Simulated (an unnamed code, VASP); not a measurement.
**Mg4CdS3 in VASP and in the unnamed code**

```
CELL_PARAMETERS angstrom
-3.67013 3.67013 3.67013
3.67013 -3.67013 3.67013
3.67013 3.67013 -3.67013
ATOMIC_POSITIONS crystal
Mg 0.50000 0.50000 0.50000
Mg 0.00000 0.00000 0.50000
Mg 0.00000 0.50000 0.00000
Mg 0.50000 0.00000 0.00000
Cd 0.00000 0.00000 0.00000
S 0.00000 0.50000 0.50000
S 0.50000 0.00000 0.50000
S 0.50000 0.50000 0.00000
```

Alike in both runs: task relaxation of cell and atoms; functional PBE; k mesh 3 × 3 × 3; occupations gaussian, width 0.2 eV; no spin polarisation.

|  | VASP | unnamed code |
| --- | --- | --- |
| version | VASP 6.6.1 | unnamed code |
| potentials or method | VASP PAW PBE potentials, release 64 (Mg, Cd, S), cutoff 600 eV | scalar-relativistic, plane waves, PAW |
| valence electrons in the cell | 38 | 78 |

```csv
,VASP,unnamed code,unnamed code less VASP
"gap on the k mesh at the Fermi level, each at its own relaxed structure (eV)",none,none,-
relaxed volume (Å³/atom),19.10,19.17,+0.076
relaxed cell length with the largest relative difference (Å),5.833,5.841,+0.0077
```

A gap of «none» marks a metal or a gap that the smearing closes. VASP's potentials hold 38 valence electrons a cell and the unnamed code's 78, so a difference there can come from the potentials and not from the codes.

The k mesh is coarse, so the values compare programs but aren't converged. Noted on VASP's run: the volume moved by over 15 %.

Run times:

|  | VASP | unnamed code |
| --- | --- | --- |
| wall time | not given | 13 s |
| run on | 1 core | 1 thread |
| processor | Intel Xeon 6975P-C (Granite Rapids) | Arm Neoverse V2 |
| launch command | `mpirun -np 1 vasp_std > vasp.out` | `dft run input.yaml --threads 1 --pin off --max-ram 2560MiB --backend cpu --events-out ev --progress --plain --runs-dir out` |

Each time is that of a single run on a shared host, so it is rough. The unnamed code's time covers its whole relaxation, of 5 steps. The unnamed code was a development build.
